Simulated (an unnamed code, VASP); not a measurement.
# One calculation of Cd, two programs

INCAR

```
  PREC = Accurate
  ENCUT = 520
  EDIFF = 1E-8
  ISMEAR = -1
  SIGMA = 0.05
  LREAL = False
  LASPH = True
  NELM = 80
  ALGO = Normal
  ISIF = 2
  LWAVE = False
  LCHARG = False
  GGA = PS
  LEFG = True
  NBANDS = 19
```

KPOINTS

```
Automatic mesh
0
Gamma
  14 14 7
```

POSCAR

```
Cd
1.0
    2.9386125390      0.0000000000      0.0000000000
   -1.4693062694      2.5449131106      0.0000000000
    0.0000000000      0.0000000000      5.5417265038
Cd
2
Direct
    0.3333333333      0.6666666667      0.2500000000
    0.6666666667      0.3333333333      0.7500000000
```

Input for the unnamed code:

```yaml
crystal:
  lattice:
    - [2.938612539, 0.0, 0.0]
    - [-1.4693062694, 2.5449131106, 0.0]
    - [0.0, 0.0, 5.5417265038]
  atoms:
    - { symbol: Cd, position: [0.3333333333, 0.6666666667, 0.25] }
    - { symbol: Cd, position: [0.6666666667, 0.3333333333, 0.75] }
kpoints:
  mp_grid: { grid: [14, 14, 7] }
scf:
  occupations: { method: fermi_dirac, width: 0.05 }
hamiltonian:
  xc: pbesol
  pseudopotentials: { kind: paw }
output:
  forces: true
  stress: true
  eigenvalues: true
  efg: { contact_densities: true }
  write_density: true
  write_potential: true
  elf: true
  volumetric_format: npy
```

Change from the starting cell: volume scaled by 0.96, PAW files.

Alike in both runs: task electric field gradients; functional PBEsol; k mesh 14 × 14 × 7; occupations fermi-dirac, width 0.05 eV; no spin polarisation.

|  | VASP | unnamed code |
| --- | --- | --- |
| version | VASP 6.6.1 | unnamed code |
| potentials or method | VASP PAW PBE potentials, release 64 (Cd) | PAW with the unnamed code's default frozen-core files, scalar-relativistic |
| plane-wave cutoff (eV) | 520 | 420 |
| valence electrons in the cell | 24 | 40 |

The unnamed code gave:

- pressure (GPa): 1.0
- traceless stress, the component that is largest in VASP (GPa): -0.93
- size of Vzz on the site where it differs most (V/Å²): 79.8

Problem. Estimate VASP's values.

Solution. Pressure (GPa): 1.4; traceless stress, the component that is largest in VASP (GPa): -1.11; size of Vzz on the site where it differs most (V/Å²): 87.7.

VASP's potentials were made for PBE, not for PBEsol. VASP's potentials hold 24 valence electrons a cell and the unnamed code's 40, so a difference there can come from the potentials and not from the codes.

Run times:

|  | unnamed code | VASP |
| --- | --- | --- |
| wall time | 3 s | not given |
| run on | 1 thread | 1 core |
| processor | Intel Xeon 6975P-C (Granite Rapids) | AMD EPYC 9R14 (Zen 4) |
| launch command | `dft run input.yaml --threads 1 --pin off --max-ram 3072MiB --backend cpu --events-out ev --progress --plain --runs-dir out` | `mpirun -np 1 vasp_std > vasp.out` |

Each time is that of a single run on a host shared with other jobs, which can slow it. A run may also have computed things that aren't shown. The unnamed code was a development build.
